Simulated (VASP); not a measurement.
# ZrTi3C4 in VASP: a series of runs

Runs on ZrTi3C4. Level: PBE. Tasks: single point, relaxation of cell and atoms.

All numbers are computed with VASP 6.6.1; they aren't measurements. Logs are shortened: lines on timing, memory, paths and dates and some standing lists are left out, and cuts for length are marked.

## 1. The cell of the first run

The structure is orthorhombic, space group Cmmm (No. 65). The conventional cell has a = 6.273 Å, b = 8.858 Å, c = 3.149 Å, α = 90.00°, β = 90.00°, γ = 90.00°. Within 3.0 Å of Zr (site symmetry mmm) lie 6 C at 2.27 Å. Within 2.9 Å of Ti (site symmetry mmm) lie 6 C at 2.16 to 2.17 Å. Ti (site symmetry 2/m) has 6 C at 2.22 Å within 2.9 Å. C (site symmetry m2m) has 5 Ti at 2.16 to 2.22 Å and 1 Zr at 2.27 Å within 2.9 Å. Within 3.3 Å of C (site symmetry 2mm) lie 4 Ti at 2.17 to 2.22 Å and 2 Zr at 2.27 Å and 12 C at 2.99 to 3.28 Å.

## 2. Single point, PBE

The input, INCAR:

```
SYSTEM = ZrTi3C4
PREC = Accurate
ENCUT = 520
EDIFF = 1E-7
ISMEAR = 0
SIGMA = 0.1
LREAL = .False.
LASPH = .True.
NELM = 100
ALGO = Normal
ISIF = 2
LWAVE = .False.
LCHARG = .True.
GGA = PE
LELF = .True.
LVHAR = .True.
NBANDS = 42
```

The input, KPOINTS:

```
Automatic mesh
0
Gamma
  4 4 6
  0 0 0
```

The input, POSCAR:

```
ZrTi3C4
1.0
    3.1363932278     -4.4292202334      0.0000000000
    3.1363932278      4.4292202334      0.0000000000
    0.0000000000      0.0000000000      3.1486821526
Zr Ti C
1 3 4
Direct
    0.5000000000      0.5000000000      0.0000000000
    0.0000000000      0.0000000000      0.0000000000
    0.0000000000      0.5000000000      0.5000000000
    0.5000000000      0.0000000000      0.5000000000
    0.7557252045      0.2442747955      0.0000000000
    0.2442747955      0.7557252045      0.0000000000
    0.7613607299      0.7613607299      0.5000000000
    0.2386392701      0.2386392701      0.5000000000
```

Potentials or basis: VASP PAW PBE potentials, release 64 (Zr_sv, Ti_sv, C).

Command:

```console
cat potpaw_PBE.64/Zr_sv/POTCAR potpaw_PBE.64/Ti_sv/POTCAR potpaw_PBE.64/C/POTCAR > POTCAR
mpirun -np 1 vasp_std > vasp.out
```

OUTCAR:

```text
SYSTEM = ZrTi3C4
   PREC = Accurate
   ENCUT = 520
   EDIFF = 1E-7
   ISMEAR = 0
   LREAL = .False.
   LASPH = .True.
   NELM = 100
   ISIF = 2
   GGA = PE

 ion  position               nearest neighbor table
   1  0.500  0.500  0.000-   5 2.27   6 2.27   7 2.27   8 2.27   7 2.27   8 2.27   2 3.14   2 3.14
                             4 3.14   3 3.14   4 3.14   4 3.14   4 3.14   3 3.14   3 3.14   3 3.14
   2  0.000  0.000  0.000-   5 2.16   6 2.16   7 2.17   8 2.17   7 2.17   8 2.17   1 3.14   1 3.14

   3  0.000  0.500  0.500-   7 2.22   8 2.22   5 2.22   6 2.22   5 2.22   6 2.22   1 3.14   1 3.14
                             1 3.14   1 3.14
   4  0.500  0.000  0.500-   7 2.22   8 2.22   5 2.22   6 2.22   5 2.22   6 2.22   1 3.14   1 3.14
                             1 3.14   1 3.14
   5  0.756  0.244  0.000-   2 2.16   3 2.22   4 2.22   3 2.22   4 2.22   1 2.27
   6  0.244  0.756  0.000-   2 2.16   3 2.22   4 2.22   3 2.22   4 2.22   1 2.27
   7  0.761  0.761  0.500-   2 2.17   2 2.17   4 2.22   3 2.22   1 2.27   1 2.27
   8  0.239  0.239  0.500-   2 2.17   2 2.17   4 2.22   3 2.22   1 2.27   1 2.27

  LATTYP: Found a base centered orthorhombic cell.
 ALAT       =     6.2727864556
 B/A-ratio  =     1.4122018228
 C/A-ratio  =     0.5019590855

  Lattice vectors:

 A1 = (   3.1363932278,  -4.4292202334,   0.0000000000)
 A2 = (   3.1363932278,   4.4292202334,   0.0000000000)
 A3 = (   0.0000000000,   0.0000000000,   3.1486821526)

Analysis of symmetry for initial positions (statically):
=====================================================================
 Subroutine PRICEL returns:
 Original cell was already a primitive cell.

 Routine SETGRP: Setting up the symmetry group for a
 base centered orthorhombic supercell.

 Subroutine GETGRP returns: Found  8 space group operations
 (whereof  8 operations were pure point group operations)
 out of a pool of  8 trial point group operations.

The static configuration has the point symmetry D_2h.

Analysis of symmetry for dynamics (positions and initial velocities):
=====================================================================
 Subroutine PRICEL returns:
 Original cell was already a primitive cell.

 Routine SETGRP: Setting up the symmetry group for a
 base centered orthorhombic supercell.

 Subroutine GETGRP returns: Found  8 space group operations
 (whereof  8 operations were pure point group operations)
 out of a pool of  8 trial point group operations.

The dynamic configuration has the point symmetry D_2h.

 Subroutine INISYM returns: Found  8 space group operations
 (whereof  8 operations are pure point group operations),
 and found     1 'primitive' translations

----------------------------------------------------------------------------------------

                                     Primitive cell

  volume of cell :      87.4816

  direct lattice vectors                    reciprocal lattice vectors
     3.136393228 -4.429220233  0.000000000     0.159418786 -0.112886687  0.000000000
     3.136393228  4.429220233  0.000000000     0.159418786  0.112886687  0.000000000
     0.000000000  0.000000000  3.148682153     0.000000000  0.000000000  0.317593187

  length of vectors
     5.427241874  5.427241874  3.148682153     0.195340097  0.195340097  0.317593187

  position of ions in fractional coordinates (direct lattice)
     0.500000000  0.500000000  0.000000000
     0.000000000  0.000000000  0.000000000
     0.000000000  0.500000000  0.500000000
     0.500000000  0.000000000  0.500000000
     0.755725205  0.244274795  0.000000000
     0.244274795  0.755725205  0.000000000
     0.761360730  0.761360730  0.500000000
     0.238639270  0.238639270  0.500000000

  ion indices of the primitive-cell ions
   primitive index   ion index
                 1           1
                 2           2
                 3           3
                 4           4
                 5           5
                 6           6
                 7           7
                 8           8

----------------------------------------------------------------------------------------

 KPOINTS: Automatic mesh

Automatic generation of k-mesh.
 Grid dimensions read from file:
 generate k-points for:    4    4    6

 Generating k-lattice:

  Cartesian coordinates                     Fractional coordinates (reciprocal lattice)
     0.039854696 -0.028221672  0.000000000     0.250000000  0.000000000  0.000000000
     0.039854696  0.028221672  0.000000000     0.000000000  0.250000000  0.000000000
     0.000000000  0.000000000  0.052932198     0.000000000  0.000000000  0.166666667

  Length of vectors
     0.048835024  0.048835024  0.052932198

  Shift w.r.t. Gamma in fractional coordinates (k-lattice)
     0.000000000  0.000000000  0.000000000

 Subroutine IBZKPT returns following result:
 ===========================================

 Found     28 irreducible k-points:

 Following reciprocal coordinates:
            Coordinates               Weight
  0.000000  0.000000  0.000000      1.000000
  0.250000  0.000000  0.000000      4.000000
  0.500000  0.000000  0.000000      2.000000
  0.250000  0.250000  0.000000      2.000000
  0.500000  0.250000  0.000000      4.000000
 -0.250000  0.250000  0.000000      2.000000
[... 16 lines left out ...]
  0.250000  0.000000  0.500000      4.000000
  0.500000  0.000000  0.500000      2.000000
 [... further k-points ...]
   k-points           NKPTS =     28   k-points in BZ     NKDIM =     28   number of bands    NBANDS=     42
   number of dos      NEDOS =    301   number of ions     NIONS =      8
   total plane-waves  NPLWV =  38400
   dimension x,y,z NGX =    40 NGY =   40 NGZ =   24
   dimension x,y,z NGXF=    80 NGYF=   80 NGZF=   48
   ions per type =               1   3   4
   NGX,Y,Z   is equivalent  to a cutoff of  12.25, 12.25, 12.67 a.u.
   NGXF,Y,Z  is equivalent  to a cutoff of  24.51, 24.51, 25.34 a.u.
 SYSTEM =  ZrTi3C4
   PREC   = accura    normal or accurate (medium, high low for compatibility)
   ISTART =      0    job   : 0-new  1-cont  2-samecut
   ICHARG =      2    charge: 1-file 2-atom 10-const
   ISPIN  =      1    spin polarized calculation?
   LNONCOLLINEAR =      F non collinear calculations
   LSORBIT =      F    spin-orbit coupling
   LASPH  =      T    aspherical Exc in radial PAW
   ENCUT  =  520.0 eV  38.22 Ry    6.18 a.u.  10.09 10.09  5.85*2*pi/ulx,y,z
   NELM   =    100;   NELMIN=  2; NELMDL= -5     # of ELM steps
   EDIFF  = 0.1E-06   stopping-criterion for ELM
   LREAL  =      F    real-space projection
   EDIFFG = 0.1E-05   stopping-criterion for IOM
   NSW    =      0    number of steps for IOM
   IBRION =     -1    ionic relax: 0-MD 1-quasi-New 2-CG
   NFREE  =      0    steps in history (QN), initial steepest desc. (CG)
   ISIF   =      2    stress and relaxation
   ISYM   =      2    0-nonsym 1-usesym 2-fastsym
   POTIM  = 0.5000    time-step for ionic-motion
   TEBEG  =    0.0;   TEEND  =   0.0 temperature during run
   PSTRESS=    0.0 pullay stress
   NELECT =      64.0000    total number of electrons
   NUPDOWN=      -1.0000    fix difference up-down
   EMIN   =  10.00;   EMAX   =-10.00  energy-range for DOS
   EFERMI =   0.00;   METHOD = LEGACY
   ISMEAR =     0;   SIGMA  =   0.10  broadening in eV -4-tet -1-fermi 0-gaus
   EFERMI_NEDOS =   21; number of points for ismear=-14 and -15
   IALGO  =     38    algorithm
   IMIX   =      4    mixing-type and parameters
     AMIX     =   0.40;   BMIX     =  1.00
     AMIX_MAG =   1.60;   BMIX_MAG =  1.00
  volume/ion in A,a.u.               =      10.94        73.79
  Fermi-wavevector in a.u.,A,eV,Ry     =   1.475127  2.787585 29.606256  2.175998
  Thomas-Fermi vector in A             =   2.589814
   LORBIT       =      0    0 simple, 1 ext, 2 COOP (PROOUT), +10 PAW based schemes
   GGA     = PE    functional components
   LHFCALC =     F    Hartree Fock is set to
   AEXX    =    0.0000 exact exchange contribution
   IVDW    =     0    specifies the selected vdW correction
   LEPSILON=     F    determine dielectric tensor
   LRPA    =     F    only Hartree local field effects (RPA)
 non-spin polarized calculation
 Gauss-broadening in eV      SIGMA  =   0.10
  energy-cutoff  :      520.00
  volume of cell :       87.48
 maximum number of plane-waves:      2388
   NGX = 21   NGY = 21   NGZ = 11

 number of electron      63.9999994 magnetization

 Free energy of the ion-electron system (eV)
  ---------------------------------------------------
  ext. energy  EPLUGINS =         0.00000000
  ---------------------------------------------------
  free energy    TOTEN  =       -75.15117214 eV

  energy without entropy =      -75.14469824  energy(sigma->0) =      -75.14793519

 E-fermi :   9.3541     XC(G=0): -12.4979

 val. band max:        9.3381315999   @ k =  -0.2500   0.2500   0.0000
 cond. band min:       9.3769601823   @ k =   0.2500   0.2500   0.3333
 fundamental gap:      0.0388285824
 Fermi energy:         9.3540874866

 k-point     1 :       0.0000    0.0000    0.0000
  band No.  band energies     occupation
      1     -47.3471      2.00000
      2     -47.3262      2.00000
      3     -47.1260      2.00000
      4     -38.3165      2.00000
      5     -23.7679      2.00000
      6     -23.6555      2.00000
[... 34 lines left out ...]
     41      12.4219      0.00000
     42      12.5376      0.00000

 k-point     2 :       0.2500    0.0000    0.0000
  band No.  band energies     occupation
      1     -47.3437      2.00000
      2     -47.3289      2.00000
      3     -47.1267      2.00000
      4     -38.3168      2.00000
      5     -23.7317      2.00000
      6     -23.6448      2.00000
[... 979 lines left out ...]
     41      12.8170      0.00000
     42      13.4737      0.00000

 k-point    24 :       0.5000    0.0000    0.5000
  band No.  band energies     occupation
      1     -47.3183      2.00000
      2     -47.3183      2.00000
      3     -47.1115      2.00000
      4     -38.2508      2.00000
      5     -23.7231      2.00000
      6     -23.6973      2.00000
[... 34 lines left out ...]
     41      12.9016      0.00000
     42      13.6219      0.00000

 [... further k-points ...]

------------------------ aborting loop because EDIFF is reached ----------------------------------------

  FORCE on cell =-STRESS in cart. coord.  units (eV):
  Direction    XX          YY          ZZ          XY          YZ          ZX
  --------------------------------------------------------------------------------------
  -------------------------------------------------------------------------------------
  Total        0.0368583      0.0218701     -0.0463904      0.0000000      0.0000000      0.0000000
  in kB        0.6750404      0.4005393     -0.8496146      0.0000000      0.0000000      0.0000000
  external PRESSURE =       0.0753217 kB  Pullay stress =       0.0000000 kB

 VOLUME and BASIS-vectors are now :
 -----------------------------------------------------------------------------
  energy-cutoff  :      520.00
  volume of cell :       87.48
      direct lattice vectors                 reciprocal lattice vectors
     3.136393228 -4.429220233  0.000000000     0.159418786 -0.112886687  0.000000000
     3.136393228  4.429220233  0.000000000     0.159418786  0.112886687  0.000000000
     0.000000000  0.000000000  3.148682153     0.000000000  0.000000000  0.317593187

 POSITION                                       TOTAL-FORCE (eV/Angst)
 -----------------------------------------------------------------------------------
      3.13639      0.00000      0.00000         0.000000      0.000000      0.000000
      0.00000      0.00000      0.00000         0.000000      0.000000      0.000000
      1.56820      2.21461      1.57434        -0.000000      0.000000      0.000000
      1.56820     -2.21461      1.57434        -0.000000      0.000000      0.000000
      3.13639     -2.26533      0.00000         0.000000      0.009465      0.000000
      3.13639      2.26533      0.00000         0.000000     -0.009465      0.000000
      4.77585      0.00000      1.57434        -0.016062      0.000000      0.000000
      1.49693      0.00000      1.57434         0.016062      0.000000     -0.000000
 -----------------------------------------------------------------------------------
    total drift:                               -0.000000      0.000000     -0.000000

  FREE ENERGIE OF THE ION-ELECTRON SYSTEM (eV)
  ---------------------------------------------------
  free  energy   TOTEN  =       -75.1511721408 eV

  energy  without entropy=      -75.1446982442  energy(sigma->0) =      -75.14793519
```

Wall time 1.9 min (1 thread of Intel Xeon Platinum 8375C at 2.90GHz (Ice Lake), shared host); peak memory 0.24 GiB.

What came out:

- Free energy: -75.1512 eV
- Pressure: 0.0 GPa
- Largest force: 0.016 eV/Å
- Band gap on the k mesh: zero (bands 32 and 33 overlap by 1.13 eV)

Forces on the atoms (eV/Å):
```
Zr   0.000  0.000  0.000
Ti   0.000  0.000  0.000
Ti   0.000  0.000  0.000
Ti   0.000  0.000  0.000
C    0.000  0.009  0.000
C    0.000 -0.009  0.000
C   -0.016  0.000  0.000
C    0.016  0.000  0.000
```

Stress tensor (GPa, compression positive):
```
 0.07  0.00  0.00
 0.00  0.04  0.00
 0.00  0.00 -0.08
```

(Continued in part 2 of 2.)

The gap in the log of VASP goes by the Fermi energy; the results here count the filled bands.